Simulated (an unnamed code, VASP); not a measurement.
## Li2Nb: VASP beside the unnamed code

INCAR

```
SYSTEM = Li2Nb
  PREC = Accurate
  ENCUT = 600
  EDIFF = 1E-7
  ISMEAR = 0
  SIGMA = 0.1
  LREAL = .FALSE.
  LASPH = .TRUE.
  NELM = 100
  ALGO = Normal
  ISIF = 3
  LWAVE = .FALSE.
  LCHARG = .FALSE.
  GGA = PE
  IBRION = 2
  NSW = 90
  EDIFFG = -0.04
```

Contents of KPOINTS:

```
Automatic mesh
0
G
  9 9 4
  0 0 0
```

Contents of POSCAR:

```
Li2Nb
1.0
    2.7809289600      0.0000000000      0.0000000000
   -1.3904644800      2.4083551200      0.0000000000
    0.0000000000      0.0000000000      5.5885382400
Li Nb
2 1
Direct
    0.0000000000      0.0000000000      0.1605760300
    0.0000000000      0.0000000000      0.8394239700
    0.0000000000      0.0000000000      0.5000000000
```

Input for the unnamed code:

```yaml
crystal:
  lattice:
    - [2.78092896, 0.0, 0.0]
    - [-1.39046448, 2.40835512, 0.0]
    - [0.0, 0.0, 5.58853824]
  atoms:
    - { symbol: Li, position: [0.0, 0.0, 0.16057603] }
    - { symbol: Li, position: [0.0, 0.0, 0.83942397] }
    - { symbol: Nb, position: [0.0, 0.0, 0.5] }
basis:
  ecutwfc: 420
kpoints:
  mp_grid: { grid: [9, 9, 4] }
hamiltonian:
  xc: pbe
scf:
  occupations: { method: gaussian, width: 0.1 }
  lower_state_search: "off"
output:
  forces: true
  stress: true
  eigenvalues: true
relax:
  adjacent_minimum: "off"
  f_tol: 0.04
  max_steps: 70
  cell: { stress_tol: 0.4 }
```

Alike in both runs: task relaxation of cell and atoms; functional PBE; k mesh 9 × 9 × 4; occupations gaussian, width 0.1 eV; no spin polarisation.

|  | VASP | unnamed code |
| --- | --- | --- |
| version | VASP 6.6.1 | unnamed code |
| potentials or method | VASP PAW PBE potentials, release 64 (Li_sv, Nb_sv), cutoff 600 eV | scalar-relativistic, plane waves, PAW |
| valence electrons in the cell | 19 | 19 |

|  | VASP | unnamed code | unnamed code less VASP |
| --- | --- | --- | --- |
| gap on the k mesh at the Fermi level, each at its own relaxed structure (eV) | none | none | - |
| relaxed volume (Å³/atom) | 17.43 | 18.77 | +1.338 |
| relaxed cell length with the largest relative difference (Å) | 7.918 | 8.432 | +0.5136 |

A gap of «none» marks a metal or a gap that the smearing closes. One of these differences is far larger than is usual between the two programs; its cause wasn't traced.

Noted on VASP's run: the cutoff is short for stress, so the pressure is rough; the volume moved by over 15 %.

How long it took:

- unnamed code: 18 s of wall time on 1 thread of an Intel Xeon Platinum 8375C (Ice Lake), started by `dft run input.yaml --threads 1 --pin off --max-ram 2048MiB --backend cpu --events-out ev --progress --plain --runs-dir out`.

Each run was timed once on a host shared with other jobs, which can slow it. The unnamed code's time covers its whole relaxation, of 14 steps. The unnamed code was a development build. These times show the scale of the cost.
